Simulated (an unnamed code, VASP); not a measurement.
**One calculation of P, two programs**

```
CELL_PARAMETERS angstrom
3.33363 0.00000 0.00000
0.00000 35.39787 0.00000
0.00000 0.00000 4.50346
ATOMIC_POSITIONS crystal
P 0.00000 0.97031 0.58573
P 0.00000 0.02969 0.41427
P 0.50000 0.02969 0.08573
P 0.50000 0.97031 0.91427
```

Change from the starting cell: equal strain along all axes, cell held, atoms relaxed: +1.5 %.

Alike in both runs: functional PBEsol; k mesh 8 × 1 × 6; occupations gaussian, width 0.02 eV; no spin polarisation.

The unnamed code relaxed the structure, and its values are those at the end. VASP's run is a single point on that final structure, the one shown.

|  | VASP | unnamed code |
| --- | --- | --- |
| version | VASP 6.6.1 | unnamed code |
| potentials or method | VASP PAW PBE potentials, release 64 (P) | scalar-relativistic, plane waves, PAW |
| plane-wave cutoff (eV) | 520 | 420 |
| valence electrons in the cell | 20 | 20 |

|  | VASP | unnamed code | unnamed code less VASP |
| --- | --- | --- | --- |
| gap on the k mesh at the Fermi level (eV) | 0.88 | 0.86 | -0.016 |
| least direct gap on the mesh (eV) | 0.88 | 0.86 | -0.016 |
| rms of the force components (eV/Å) | 0.012 | 0.001 | -0.0102 |

VASP's potentials were made for PBE, not for PBEsol. With one functional, cell and mesh, what is left measures potentials, basis and numerics. The unnamed code's warnings: stress scf threshold loose.

Run times:

|  | unnamed code | VASP |
| --- | --- | --- |
| wall time | 56 s | not given |
| run on | 1 thread | 1 core |
| processor | Intel Xeon Platinum 8259CL (Skylake/Cascade Lake) | virtual AMD Turin |
| launch command | `dft run input.yaml --threads 1 --pin off --max-ram 2560MiB --backend cpu --events-out ev --progress --plain --runs-dir out` | `mpirun -np 1 vasp_std > vasp.out` |

Each time is that of a single run on a shared host, so it is rough. The unnamed code's time covers its whole relaxation, of 4 steps. The unnamed code was a development build.
